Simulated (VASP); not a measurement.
# CoSn (P6/mmm) in VASP: further runs, part 3 of 3

VASP 6.6.1.

## Step 6: Single point, PBE (equal strain along all axes, cell held: -6.0 %)

Input file INCAR:

```
ALGO = Fast
EDIFF = 1E-7
ENCUT = 520
GGA = PE
ISIF = 2
ISMEAR = 0
LASPH = T
LCHARG = F
LREAL = F
LWAVE = F
NBANDS = 44
NELM = 60
PREC = Accurate
SIGMA = 0.1
```

Input file KPOINTS:

```
k-points
0
Gamma
  12 12 8
```

Input file POSCAR:

```
CoSn
1.0
    4.9787899678      0.0000000000      0.0000000000
   -2.4893949839      4.3117585922      0.0000000000
    0.0000000000      0.0000000000      3.9764704230
Co Sn
3 3
Direct
    0.0000000000      0.5000000000      0.0000000000
    0.5000000000      0.5000000000      0.0000000000
    0.5000000000      0.0000000000      0.0000000000
    0.6666666667      0.3333333333      0.5000000000
    0.3333333333      0.6666666667      0.5000000000
    0.0000000000      0.0000000000      0.0000000000
```

Potentials or basis: VASP PAW PBE potentials, release 64 (Co, Sn_d).

Started as:

```sh
$ cat potpaw_PBE.64/Co/POTCAR potpaw_PBE.64/Sn_d/POTCAR > POTCAR
$ mpirun -np 1 vasp_std > vasp.out
```

OUTCAR:

```text
EDIFF = 1E-7
   ENCUT = 520
   GGA = PE
   ISIF = 2
   ISMEAR = 0
   LASPH = T
   LREAL = F
   NELM = 60
   PREC = Accurate

 ion  position               nearest neighbor table
   1  0.000  0.500  0.000-   4 2.45   5 2.45   4 2.45   5 2.45   3 2.49   6 2.49   6 2.49   3 2.49
                             2 2.49   2 2.49
   2  0.500  0.500  0.000-   4 2.45   5 2.45   4 2.45   5 2.45   3 2.49   6 2.49   3 2.49   6 2.49
                             1 2.49   1 2.49
   3  0.500  0.000  0.000-   4 2.45   5 2.45   4 2.45   5 2.45   1 2.49   2 2.49   2 2.49   1 2.49
                             6 2.49   6 2.49
   4  0.667  0.333  0.500-   3 2.45   3 2.45   1 2.45   1 2.45   2 2.45   2 2.45   5 2.87   5 2.87
                             5 2.87   6 3.50   6 3.50   6 3.50   6 3.50   6 3.50   6 3.50
   5  0.333  0.667  0.500-   3 2.45   3 2.45   1 2.45   1 2.45   2 2.45   2 2.45   4 2.87   4 2.87
                             4 2.87   6 3.50   6 3.50   6 3.50   6 3.50   6 3.50   6 3.50
   6  0.000  0.000  0.000-   1 2.49   2 2.49   1 2.49   2 2.49   3 2.49   3 2.49   5 3.50   4 3.50
                             5 3.50   4 3.50   4 3.50   4 3.50   5 3.50   5 3.50   4 3.50   5 3.50

  LATTYP: Found a hexagonal cell.
 ALAT       =     4.9787899678
 C/A-ratio  =     0.7986820992

  Lattice vectors:

 A1 = (   4.9787899678,   0.0000000000,   0.0000000000)
 A2 = (  -2.4893949839,   4.3117585922,   0.0000000000)
 A3 = (   0.0000000000,   0.0000000000,   3.9764704230)

Analysis of symmetry for initial positions (statically):
=====================================================================
 Subroutine PRICEL returns:
 Original cell was already a primitive cell.

 Routine SETGRP: Setting up the symmetry group for a
 hexagonal supercell.

 Subroutine GETGRP returns: Found 24 space group operations
 (whereof 24 operations were pure point group operations)
 out of a pool of 24 trial point group operations.

The static configuration has the point symmetry D_6h.

Analysis of symmetry for dynamics (positions and initial velocities):
=====================================================================
 Subroutine PRICEL returns:
 Original cell was already a primitive cell.

 Routine SETGRP: Setting up the symmetry group for a
 hexagonal supercell.

 Subroutine GETGRP returns: Found 24 space group operations
 (whereof 24 operations were pure point group operations)
 out of a pool of 24 trial point group operations.

The dynamic configuration has the point symmetry D_6h.

 Subroutine INISYM returns: Found 24 space group operations
 (whereof 24 operations are pure point group operations),
 and found     1 'primitive' translations

----------------------------------------------------------------------------------------

                                     Primitive cell

  volume of cell :      85.3642

  direct lattice vectors                    reciprocal lattice vectors
     4.978789968  0.000000000  0.000000000     0.200852016  0.115961965  0.000000000
    -2.489394984  4.311758592  0.000000000     0.000000000  0.231923930  0.000000000
     0.000000000  0.000000000  3.976470423     0.000000000  0.000000000  0.251479300

  length of vectors
     4.978789968  4.978789968  3.976470423     0.231923930  0.231923930  0.251479300

  position of ions in fractional coordinates (direct lattice)
     0.000000000  0.500000000  0.000000000
     0.500000000  0.500000000  0.000000000
     0.500000000  0.000000000  0.000000000
     0.666666667  0.333333333  0.500000000
[... 64 lines left out ...]
 [... further k-points ...]
   k-points           NKPTS =     95   k-points in BZ     NKDIM =     95   number of bands    NBANDS=     44
   number of dos      NEDOS =    301   number of ions     NIONS =      6
   total plane-waves  NPLWV =  48000
   dimension x,y,z NGX =    40 NGY =   40 NGZ =   30
   dimension x,y,z NGXF=    80 NGYF=   80 NGZF=   60
   ions per type =               3   3
   NGX,Y,Z   is equivalent  to a cutoff of  13.36, 13.36, 12.54 a.u.
   NGXF,Y,Z  is equivalent  to a cutoff of  26.71, 26.71, 25.08 a.u.
 SYSTEM =  unknown system
   PREC   = accura    normal or accurate (medium, high low for compatibility)
   ISTART =      0    job   : 0-new  1-cont  2-samecut
   ICHARG =      2    charge: 1-file 2-atom 10-const
   ISPIN  =      1    spin polarized calculation?
   LNONCOLLINEAR =      F non collinear calculations
   LSORBIT =      F    spin-orbit coupling
   LASPH  =      T    aspherical Exc in radial PAW
   ENCUT  =  520.0 eV  38.22 Ry    6.18 a.u.   9.26  9.26  7.39*2*pi/ulx,y,z
   NELM   =     60;   NELMIN=  2; NELMDL= -5     # of ELM steps
   EDIFF  = 0.1E-06   stopping-criterion for ELM
   LREAL  =      F    real-space projection
   EDIFFG = 0.1E-05   stopping-criterion for IOM
   NSW    =      0    number of steps for IOM
   IBRION =     -1    ionic relax: 0-MD 1-quasi-New 2-CG
   NFREE  =      0    steps in history (QN), initial steepest desc. (CG)
   ISIF   =      2    stress and relaxation
   ISYM   =      2    0-nonsym 1-usesym 2-fastsym
   POTIM  = 0.5000    time-step for ionic-motion
   TEBEG  =    0.0;   TEEND  =   0.0 temperature during run
   PSTRESS=    0.0 pullay stress
   NELECT =      69.0000    total number of electrons
   NUPDOWN=      -1.0000    fix difference up-down
   EMIN   =  10.00;   EMAX   =-10.00  energy-range for DOS
   EFERMI =   0.00;   METHOD = LEGACY
   ISMEAR =     0;   SIGMA  =   0.10  broadening in eV -4-tet -1-fermi 0-gaus
   EFERMI_NEDOS =   21; number of points for ismear=-14 and -15
   IALGO  =     68    algorithm
   IMIX   =      4    mixing-type and parameters
     AMIX     =   0.40;   BMIX     =  1.00
     AMIX_MAG =   1.60;   BMIX_MAG =  1.00
  volume/ion in A,a.u.               =      14.23        96.01
  Fermi-wavevector in a.u.,A,eV,Ry     =   1.524986  2.881806 31.641469  2.325582
  Thomas-Fermi vector in A             =   2.633218
   LORBIT       =      0    0 simple, 1 ext, 2 COOP (PROOUT), +10 PAW based schemes
   GGA     = PE    functional components
   LHFCALC =     F    Hartree Fock is set to
   AEXX    =    0.0000 exact exchange contribution
   IVDW    =     0    specifies the selected vdW correction
   LEPSILON=     F    determine dielectric tensor
   LRPA    =     F    only Hartree local field effects (RPA)
 non-spin polarized calculation
 RMM-DIIS sequential band-by-band and
 Gauss-broadening in eV      SIGMA  =   0.10
  energy-cutoff  :      520.00
  volume of cell :       85.36
 maximum number of plane-waves:      2318
 NGX is ok and might be reduce to    40
   NGX = 19   NGY = 19   NGZ = 15

 number of electron      69.0000003 magnetization

 Free energy of the ion-electron system (eV)
  ---------------------------------------------------
  ext. energy  EPLUGINS =         0.00000000
  ---------------------------------------------------
  free energy    TOTEN  =       -31.58393857 eV

  energy without entropy =      -31.57387555  energy(sigma->0) =      -31.57890706

 E-fermi :  12.5166     XC(G=0): -12.7125

 val. band max:       12.5052789575   @ k =   0.1667  -0.0000   0.5000
 cond. band min:      12.5213139118   @ k =   0.3333   0.0000   0.1250
 fundamental gap:      0.0160349543
 Fermi energy:        12.5165933551

 k-point     1 :       0.0000    0.0000    0.0000
  band No.  band energies     occupation
      1      -9.0860      2.00000
      2      -9.0351      2.00000
      3      -9.0351      2.00000
      4      -8.9662      2.00000
      5      -8.9552      2.00000
      6      -8.9552      2.00000
[... 1117 lines left out ...]
     43      18.0169      0.00000
     44      20.1253      0.00000

 [... further k-points ...]

------------------------ aborting loop because EDIFF is reached ----------------------------------------

  FORCE on cell =-STRESS in cart. coord.  units (eV):
  Direction    XX          YY          ZZ          XY          YZ          ZX
  --------------------------------------------------------------------------------------
  -------------------------------------------------------------------------------------
  Total       19.6843600     19.6843600     19.6341839      0.0000000      0.0000000     -0.0000000
  in kB      369.4501789    369.4501789    368.5084384      0.0000000      0.0000000     -0.0000000
  external PRESSURE =     369.1362654 kB  Pullay stress =       0.0000000 kB

 VOLUME and BASIS-vectors are now :
 -----------------------------------------------------------------------------
  energy-cutoff  :      520.00
  volume of cell :       85.36
      direct lattice vectors                 reciprocal lattice vectors
     4.978789968  0.000000000  0.000000000     0.200852016  0.115961965  0.000000000
    -2.489394984  4.311758592  0.000000000     0.000000000  0.231923930  0.000000000
     0.000000000  0.000000000  3.976470423     0.000000000  0.000000000  0.251479300

 POSITION                                       TOTAL-FORCE (eV/Angst)
 -----------------------------------------------------------------------------------
     -1.24470      2.15588      0.00000        -0.000000      0.000000      0.000000
      1.24470      2.15588      0.00000        -0.000000      0.000000      0.000000
      2.48939      0.00000      0.00000        -0.000000      0.000000      0.000000
      2.48939      1.43725      1.98824        -0.000000     -0.000000      0.000000
     -0.00000      2.87451      1.98824         0.000000      0.000000      0.000000
      0.00000      0.00000      0.00000        -0.000000      0.000000      0.000000
 -----------------------------------------------------------------------------------
    total drift:                               -0.000000      0.000000     -0.000000

  FREE ENERGIE OF THE ION-ELECTRON SYSTEM (eV)
  ---------------------------------------------------
  free  energy   TOTEN  =       -31.5839385676 eV

  energy  without entropy=      -31.5738755458  energy(sigma->0) =      -31.57890706
```

Wall time 4.5 min (1 thread of Intel Xeon 6975P-C (Granite Rapids), shared host); peak memory 0.41 GiB.

Results:

* Free energy: -31.5839 eV
* Pressure: 36.9 GPa
* Band gap on the k mesh: zero (an odd number of electrons rules out a gap without spin polarisation)

Levels at points of the mesh, in eV from the Fermi level:
```tsv
k point	band 31	band 32	band 33	band 34	band 35	band 36	band 37	band 38
(0.00, 0.00, 0.00)	-0.52	-0.52	-0.48	-0.48	0.70	1.09	1.77	1.77
(0.50, 0.00, 0.00)	-0.76	-0.53	-0.50	0.92	1.25	2.14	2.32	3.57
(0.00, 0.00, 0.50)	-1.11	-0.66	-0.60	-0.60	-0.46	-0.46	-0.27	0.70
(0.50, 0.00, 0.50)	-1.13	-0.81	-0.62	-0.53	-0.49	-0.04	0.48	1.63
```

Caveat: the cell differs from its parent crystal (equal strain along all axes, cell held: -6.0 %); the cell stands under pressure; spin-orbit coupling is left out, which moves the levels of the heavy elements; the run has no spin polarisation. Spin polarisation is off, so any magnetic state and its effect on volume and gap are missing.

## Step 7: The runs side by side

| cell | cutoff (eV) | gap on the mesh (eV) | pressure (GPa) |
| --- | --- | --- | --- |
| a = 5.614, b = 5.614, c = 4.078 Å, angles 90.0, 90.0, 120.0°, 6 atoms | 520 | none | -7.4 |
| a = 5.614, b = 5.614, c = 4.109 Å, angles 90.0, 90.0, 120.0°, 6 atoms | 520 | none | -8.2 |
| a = 5.188, b = 5.188, c = 4.144 Å, angles 90.0, 90.0, 120.0°, 6 atoms | 600 | none | 9.1 |
| a = 5.243, b = 5.243, c = 4.188 Å, angles 90.0, 90.0, 120.0°, 6 atoms | 600 | none | 4.1 |
| a = 4.979, b = 4.979, c = 3.976 Å, angles 90.0, 90.0, 120.0°, 6 atoms | 520 | none | 36.9 |

Alike in all rows: task single point; level PBE; potentials or basis VASP PAW PBE potentials, release 64 (Co, Sn_d); no spin polarisation; k mesh 12 × 12 × 8; smearing gaussian 0.1 eV.

Caveats: spin-orbit coupling is left out, which moves the levels of the heavy elements; the run has no spin polarisation; the cell stands under pressure (at least some runs); the stress differs along the axes, from -12 to 2 GPa (at least some runs); the stress differs along the axes, from -12 to -0 GPa (at least some runs).

Absolute energies hang on the potentials; compare differences alone.

The gap in the log of VASP goes by the Fermi energy; the results here count the filled bands.